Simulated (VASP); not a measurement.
# ZnS (P4_2/mnm) in VASP: relaxation of cell and atoms with PBE

Aim: the relaxation of cell and atoms of ZnS with PBE.

Everything below comes from runs of VASP 6.6.1. Logs are shortened: lines on timing, memory, paths and dates and some standing lists are left out, and cuts for length are marked.

### 1 The cell of the first run

It takes space group P4_2/mnm (No. 136, tetragonal). Conventional cell: a = 6.632 Å, b = 6.632 Å, c = 3.863 Å, α = 90.00°, β = 90.00°, γ = 90.00°. Zn (site symmetry m2m) has 4 S at 2.33 to 2.39 Å within 3.1 Å. S (site symmetry m2m) has 4 Zn at 2.33 to 2.39 Å within 3.1 Å.

The cell was generated, and may not be a known phase.

### 2 Relaxation of cell and atoms, PBE

File INCAR:

```
SYSTEM = ZnS
ALGO = Normal
EDIFF = 1E-6
EDIFFG = -0.01
ENCUT = 600
GGA = PE
IBRION = 2
ISIF = 3
ISMEAR = 0
LASPH = .TRUE.
LCHARG = .FALSE.
LREAL = .FALSE.
LWAVE = .FALSE.
NELM = 100
NSW = 100
PREC = Accurate
SIGMA = 0.02
```

File KPOINTS:

```
k-points
0
G
  4 4 8
  0 0 0
```

File POSCAR:

```
ZnS
1.0
    6.6319402901      0.0000000000      0.0000000000
    0.0000000000      6.6319402901      0.0000000000
    0.0000000000      0.0000000000      3.8632255335
Zn S
4 4
Direct
    0.6745938514      0.6745938514      0.0000000000
    0.1745938514      0.8254061486      0.5000000000
    0.8254061486      0.1745938514      0.5000000000
    0.3254061486      0.3254061486      0.0000000000
    0.8136789193      0.8136789193      0.5000000000
    0.1863210807      0.1863210807      0.5000000000
    0.6863210807      0.3136789193      0.0000000000
    0.3136789193      0.6863210807      0.0000000000
```

Potentials or basis: VASP PAW PBE potentials, release 64 (Zn, S).

On the command line:

```sh
$ cat potpaw_PBE.64/Zn/POTCAR potpaw_PBE.64/S/POTCAR > POTCAR
$ mpirun -np 1 vasp_std > vasp.out
```

OUTCAR:

```text
SYSTEM = ZnS
   EDIFF = 1E-6
   EDIFFG = -0.01
   ENCUT = 600
   GGA = PE
   IBRION = 2
   ISIF = 3
   ISMEAR = 0
   LASPH = .TRUE.
   LREAL = .FALSE.
   NELM = 100
   NSW = 100
   PREC = Accurate

 ion  position               nearest neighbor table
   1  0.675  0.675  0.000-   5 2.33   5 2.33   8 2.39   7 2.39
   2  0.175  0.825  0.500-   8 2.33   8 2.33   5 2.39   6 2.39
   3  0.825  0.175  0.500-   7 2.33   7 2.33   5 2.39   6 2.39
   4  0.325  0.325  0.000-   6 2.33   6 2.33   8 2.39   7 2.39
   5  0.814  0.814  0.500-   1 2.33   1 2.33   3 2.39   2 2.39
   6  0.186  0.186  0.500-   4 2.33   4 2.33   2 2.39   3 2.39
   7  0.686  0.314  0.000-   3 2.33   3 2.33   4 2.39   1 2.39
   8  0.314  0.686  0.000-   2 2.33   2 2.33   4 2.39   1 2.39

  LATTYP: Found a simple tetragonal cell.
 ALAT       =     6.6319402901
 C/A-ratio  =     0.5825181417

  Lattice vectors:

 A1 = (   6.6319402901,   0.0000000000,   0.0000000000)
 A2 = (   0.0000000000,   6.6319402901,   0.0000000000)
 A3 = (   0.0000000000,   0.0000000000,   3.8632255335)

Analysis of symmetry for initial positions (statically):
=====================================================================
 Subroutine PRICEL returns:
 Original cell was already a primitive cell.

 Routine SETGRP: Setting up the symmetry group for a
 simple tetragonal supercell.

 Subroutine GETGRP returns: Found 16 space group operations
 (whereof  8 operations were pure point group operations)
 out of a pool of 16 trial point group operations.

The static configuration has the point symmetry D_2h.
 The point group associated with its full space group is D_4h.

Analysis of symmetry for dynamics (positions and initial velocities):
=====================================================================
 Subroutine PRICEL returns:
 Original cell was already a primitive cell.

 Routine SETGRP: Setting up the symmetry group for a
 simple tetragonal supercell.

 Subroutine GETGRP returns: Found 16 space group operations
 (whereof  8 operations were pure point group operations)
 out of a pool of 16 trial point group operations.

The dynamic configuration has the point symmetry D_2h.
 The point group associated with its full space group is D_4h.

 Subroutine INISYM returns: Found 16 space group operations
 (whereof  8 operations are pure point group operations),
 and found     1 'primitive' translations

----------------------------------------------------------------------------------------

                                     Primitive cell

  volume of cell :     169.9148

  direct lattice vectors                    reciprocal lattice vectors
     6.631940290  0.000000000  0.000000000     0.150785435  0.000000000  0.000000000
     0.000000000  6.631940290  0.000000000     0.000000000  0.150785435  0.000000000
     0.000000000  0.000000000  3.863225534     0.000000000  0.000000000  0.258851054

  length of vectors
     6.631940290  6.631940290  3.863225534     0.150785435  0.150785435  0.258851054

  position of ions in fractional coordinates (direct lattice)
     0.674593851  0.674593851  0.000000000
     0.174593851  0.825406149  0.500000000
     0.825406149  0.174593851  0.500000000
     0.325406149  0.325406149  0.000000000
     0.813678919  0.813678919  0.500000000
     0.186321081  0.186321081  0.500000000
     0.686321081  0.313678919  0.000000000
     0.313678919  0.686321081  0.000000000

  ion indices of the primitive-cell ions
   primitive index   ion index
                 1           1
                 2           2
                 3           3
                 4           4
                 5           5
                 6           6
                 7           7
                 8           8

----------------------------------------------------------------------------------------

 KPOINTS: k-points

Automatic generation of k-mesh.
 Grid dimensions read from file:
 generate k-points for:    4    4    8

 Generating k-lattice:

  Cartesian coordinates                     Fractional coordinates (reciprocal lattice)
     0.037696359  0.000000000  0.000000000     0.250000000  0.000000000  0.000000000
     0.000000000  0.037696359  0.000000000     0.000000000  0.250000000  0.000000000
     0.000000000  0.000000000  0.032356382     0.000000000  0.000000000  0.125000000

  Length of vectors
     0.037696359  0.037696359  0.032356382

  Shift w.r.t. Gamma in fractional coordinates (k-lattice)
     0.000000000  0.000000000  0.000000000

 Subroutine IBZKPT returns following result:
 ===========================================

 Found     30 irreducible k-points:

 Following reciprocal coordinates:
            Coordinates               Weight
  0.000000  0.000000  0.000000      1.000000
  0.250000  0.000000  0.000000      4.000000
  0.500000  0.000000  0.000000      2.000000
  0.250000  0.250000  0.000000      4.000000
  0.500000  0.250000  0.000000      4.000000
  0.500000  0.500000  0.000000      1.000000
[... 16 lines left out ...]
  0.500000  0.250000  0.375000      8.000000
  0.500000  0.500000  0.375000      2.000000
 [... further k-points ...]
   k-points           NKPTS =     30   k-points in BZ     NKDIM =     30   number of bands    NBANDS=     43
   number of dos      NEDOS =    301   number of ions     NIONS =      8
   total plane-waves  NPLWV =  93312
   dimension x,y,z NGX =    54 NGY =   54 NGZ =   32
   dimension x,y,z NGXF=   108 NGYF=  108 NGZF=   64
   ions per type =               4   4
   NGX,Y,Z   is equivalent  to a cutoff of  13.54, 13.54, 13.77 a.u.
   NGXF,Y,Z  is equivalent  to a cutoff of  27.07, 27.07, 27.54 a.u.
 SYSTEM =  ZnS
   PREC   = accura    normal or accurate (medium, high low for compatibility)
   ISTART =      0    job   : 0-new  1-cont  2-samecut
   ICHARG =      2    charge: 1-file 2-atom 10-const
   ISPIN  =      1    spin polarized calculation?
   LNONCOLLINEAR =      F non collinear calculations
   LSORBIT =      F    spin-orbit coupling
   LASPH  =      T    aspherical Exc in radial PAW
   ENCUT  =  600.0 eV  44.10 Ry    6.64 a.u.  13.25 13.25  7.72*2*pi/ulx,y,z
   NELM   =    100;   NELMIN=  2; NELMDL= -5     # of ELM steps
   EDIFF  = 0.1E-05   stopping-criterion for ELM
   LREAL  =      F    real-space projection
   EDIFFG = -.1E-01   stopping-criterion for IOM
   NSW    =    100    number of steps for IOM
   IBRION =      2    ionic relax: 0-MD 1-quasi-New 2-CG
   NFREE  =      1    steps in history (QN), initial steepest desc. (CG)
   ISIF   =      3    stress and relaxation
   ISYM   =      2    0-nonsym 1-usesym 2-fastsym
   POTIM  = 0.5000    time-step for ionic-motion
   TEBEG  =    0.0;   TEEND  =   0.0 temperature during run
   PSTRESS=    0.0 pullay stress
   NELECT =      72.0000    total number of electrons
   NUPDOWN=      -1.0000    fix difference up-down
   EMIN   =  10.00;   EMAX   =-10.00  energy-range for DOS
   EFERMI =   0.00;   METHOD = LEGACY
   ISMEAR =     0;   SIGMA  =   0.02  broadening in eV -4-tet -1-fermi 0-gaus
   EFERMI_NEDOS =   21; number of points for ismear=-14 and -15
   IALGO  =     38    algorithm
   IMIX   =      4    mixing-type and parameters
     AMIX     =   0.40;   BMIX     =  1.00
     AMIX_MAG =   1.60;   BMIX_MAG =  1.00
  volume/ion in A,a.u.               =      21.24       143.33
  Fermi-wavevector in a.u.,A,eV,Ry     =   1.229632  2.323668 20.571947  1.511995
  Thomas-Fermi vector in A             =   2.364512
   LORBIT       =      0    0 simple, 1 ext, 2 COOP (PROOUT), +10 PAW based schemes
   GGA     = PE    functional components
   LHFCALC =     F    Hartree Fock is set to
   AEXX    =    0.0000 exact exchange contribution
   IVDW    =     0    specifies the selected vdW correction
   LEPSILON=     F    determine dielectric tensor
   LRPA    =     F    only Hartree local field effects (RPA)
 conjugate gradient relaxation of ions
 non-spin polarized calculation
 Gauss-broadening in eV      SIGMA  =   0.02
  energy-cutoff  :      600.00
  volume of cell :      169.91
 maximum number of plane-waves:      5707
 NGX is ok and might be reduce to    54

--------------------------------------- Ionic step        1  -------------------------------------------

 number of electron      71.9999985 magnetization

 Free energy of the ion-electron system (eV)
  ---------------------------------------------------
  ext. energy  EPLUGINS =         0.00000000
  ---------------------------------------------------
  free energy    TOTEN  =       -27.08231528 eV

  energy without entropy =      -27.08231528  energy(sigma->0) =      -27.08231528

------------------------ aborting loop because EDIFF is reached ----------------------------------------

  FORCE on cell =-STRESS in cart. coord.  units (eV):
  Direction    XX          YY          ZZ          XY          YZ          ZX
  --------------------------------------------------------------------------------------
  -------------------------------------------------------------------------------------
  Total        0.0213645      0.0213645      0.1278797      0.0000000      0.0000000      0.0000000
  in kB        0.2014526      0.2014526      1.2058158      0.0000000      0.0000000      0.0000000
  external PRESSURE =       0.5362403 kB  Pullay stress =       0.0000000 kB
[... 107 lines left out ...]
  FREE ENERGIE OF THE ION-ELECTRON SYSTEM (eV)
  ---------------------------------------------------
  free  energy   TOTEN  =       -27.0824228382 eV

  energy  without entropy=      -27.0824228382  energy(sigma->0) =      -27.08242284

[... ionic steps 4 to 7 ...]

--------------------------------------- Ionic step        8  -------------------------------------------

 number of electron      71.9999986 magnetization

------------------------ aborting loop because EDIFF is reached ----------------------------------------
[... 79 lines left out ...]
--------------------------------------- Ionic step       10  -------------------------------------------

 number of electron      71.9999987 magnetization

 Free energy of the ion-electron system (eV)
  ---------------------------------------------------
  ext. energy  EPLUGINS =         0.00000000
  ---------------------------------------------------
  free energy    TOTEN  =       -27.08253838 eV

  energy without entropy =      -27.08253838  energy(sigma->0) =      -27.08253838

 E-fermi :   1.5488     XC(G=0):  -9.1927

 val. band max:        1.4278327044   @ k =   0.0000   0.0000   0.0000
 cond. band min:       3.5857080968   @ k =   0.0000   0.0000   0.0000
 fundamental gap:      2.1578753924
 Fermi energy:         1.5488022366

 k-point     1 :       0.0000    0.0000    0.0000
  band No.  band energies     occupation
      1     -11.4067      2.00000
      2     -10.5472      2.00000
      3     -10.5472      2.00000
      4     -10.3688      2.00000
      5      -4.8439      2.00000
      6      -4.8114      2.00000
[... 1093 lines left out ...]
     42       6.4874      0.00000
     43       7.6108      0.00000

 [... further k-points ...]

------------------------ aborting loop because EDIFF is reached ----------------------------------------

  FORCE on cell =-STRESS in cart. coord.  units (eV):
  Direction    XX          YY          ZZ          XY          YZ          ZX
  --------------------------------------------------------------------------------------
  -------------------------------------------------------------------------------------
  Total       -0.0406432     -0.0406432     -0.0484235      0.0000000      0.0000000      0.0000000
  in kB       -0.3824162     -0.3824162     -0.4556227      0.0000000      0.0000000      0.0000000
  external PRESSURE =      -0.4068184 kB  Pullay stress =       0.0000000 kB
[... 23 lines left out ...]
  FREE ENERGIE OF THE ION-ELECTRON SYSTEM (eV)
  ---------------------------------------------------
  free  energy   TOTEN  =       -27.0825383828 eV

  energy  without entropy=      -27.0825383828  energy(sigma->0) =      -27.08253838

 reached required accuracy - stopping structural energy minimisation
```

It took 8.5 min on 1 thread of AMD EPYC 9R45 (Zen 5), shared host; peak memory 0.4 GiB.

Results:

```
Free energy                           : -27.0825 eV
Relaxed volume                        : 21.28 Å³/atom
Relaxed cell                          : a = 6.636 Å, b = 6.636 Å, c = 3.866 Å, α = 90.00°, β = 90.00°, γ = 90.00°
Space group after relaxing (to 0.1 Å) : P4_2/mnm (No. 136)
Energy gained by relaxing             : 0.0 meV/atom
Ionic steps                           : 10
Pressure after relaxing               : 0.0 GPa
Largest force after relaxing          : 0.009 eV/Å
Band gap on the k mesh                : 2.16 eV
```

Forces on the atoms (eV/Å):
```
Zn   0.002  0.002  0.000
Zn   0.002 -0.002  0.000
Zn  -0.002  0.002  0.000
Zn  -0.002 -0.002  0.000
S    0.006  0.006  0.000
S   -0.006 -0.006  0.000
S   -0.006  0.006  0.000
S    0.006 -0.006  0.000
```

Step by step:
| step | energy change (eV) | largest force (eV/Å) | pressure (GPa) | volume (Å³) |
| --- | --- | --- | --- | --- |
| 1 | 0.0000 | 0.0208 | 0.05 | 169.91 |
| 2 | -0.0001 | 0.0133 | 0.02 | 170.09 |
| 3 | -0.0001 | 0.0167 | -0.09 | 170.18 |
| 4 | -0.0001 | 0.0144 | 0.01 | 170.12 |
| 5 | -0.0001 | 0.0158 | -0.06 | 170.16 |
| 6 | -0.0001 | 0.0156 | 0.00 | 170.14 |
| 7 | -0.0002 | 0.0108 | -0.09 | 170.20 |
| 8 | -0.0002 | 0.0086 | -0.08 | 170.23 |
| 9 | -0.0002 | 0.0092 | -0.12 | 170.29 |
| 10 | -0.0002 | 0.0091 | -0.04 | 170.28 |

Final structure:
```yaml
crystal:
  lattice:
    - [6.63647, 0.00000, 0.00000]
    - [0.00000, 6.63647, 0.00000]
    - [0.00000, 0.00000, 3.86622]
  atoms:
    - { symbol: Zn, position: [0.67491, 0.67491, 0.00000] }
    - { symbol: Zn, position: [0.17491, 0.82509, 0.50000] }
    - { symbol: Zn, position: [0.82509, 0.17491, 0.50000] }
    - { symbol: Zn, position: [0.32509, 0.32509, 0.00000] }
    - { symbol: S, position: [0.81401, 0.81401, 0.50000] }
    - { symbol: S, position: [0.18599, 0.18599, 0.50000] }
    - { symbol: S, position: [0.68599, 0.31401, 0.00000] }
    - { symbol: S, position: [0.31401, 0.68599, 0.00000] }
```
